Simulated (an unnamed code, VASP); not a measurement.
**AlNi in VASP and in the unnamed code**

Contents of INCAR:

```
PREC = Accurate ; ENCUT = 520
EDIFF = 1E-6 ; ISMEAR = 0
SIGMA = 0.15 ; LREAL = F
LASPH = T ; NELM = 60
ALGO = Fast ; ISIF = 2
LWAVE = F ; LCHARG = T
GGA = PE ; LELF = T
LVHAR = T ; NBANDS = 14
```

The input KPOINTS:

```
regular mesh
0
Gamma
  16 16 16
```

Contents of POSCAR:

```
AlNi
1.0
    1.8179426107     -1.8179125270      0.0000000000
    2.2673142466      2.2672915993      0.0000000000
    0.0000000000      0.0000000000      2.9004437058
Al Ni
1 1
Direct
    0.0000000000      0.0000000000      0.0000000000
    0.5000000000      0.5000000000      0.5000000000
```

Input for the unnamed code:

```yaml
crystal:
  lattice:
    - [1.8179426107, -1.817912527, 0.0]
    - [2.2673142466, 2.2672915993, 0.0]
    - [0.0, 0.0, 2.9004437058]
  atoms:
    - { symbol: Al, position: [0.0, 0.0, 0.0] }
    - { symbol: Ni, position: [0.5, 0.5, 0.5] }
basis:
  ecutwfc: 520.0
kpoints:
  mp_grid: { grid: [16, 16, 16] }
hamiltonian:
  xc: pbe
  pseudopotentials: { kind: paw, paw: { folder: soft_1 } }
scf:
  occupations: { method: gaussian, width: 0.15 }
output:
  forces: true
  stress: true
  eigenvalues: true
```

Change from the starting cell: normal strain along x -0.1100, normal strain along y +0.1100.

Alike in both runs: task single point; functional PBE; k mesh 16 × 16 × 16; occupations gaussian, width 0.15 eV; no spin polarisation.

|  | VASP | unnamed code |
| --- | --- | --- |
| version | VASP 6.6.1 | unnamed code |
| potentials or method | VASP PAW PBE potentials, release 64 (Al, Ni) | scalar-relativistic, plane waves, PAW |
| plane-wave cutoff (eV) | 520 | 520 |
| valence electrons in the cell | 13 | 21 |

The unnamed code gave:

```
gap on the k mesh at the Fermi level (eV)                     : none
pressure (GPa)                                                : 4.3
traceless stress, the component that is largest in VASP (GPa) : -10.92
```

Task: Estimate VASP's values.

Result: gap on the k mesh at the Fermi level (eV): none; pressure (GPa): 4.4; traceless stress, the component that is largest in VASP (GPa): -11.04.

A gap of «none» marks a metal or a gap that the smearing closes. VASP's potentials hold 13 valence electrons a cell and the unnamed code's 21, so a difference there can come from the potentials and not from the codes. The unnamed code's warnings: near symmetry operations not taken.

Cost of the runs:

- unnamed code: 26 s of wall time on 2 threads of an Arm Neoverse N1, started by `dft run input.yaml --threads 2 --pin off --max-ram 4096MiB --backend cpu --events-out ev --progress --plain --runs-dir out`.

Each time is that of a single run on a shared host, so it is rough. A run may also have computed things that aren't shown. The unnamed code was a development build.
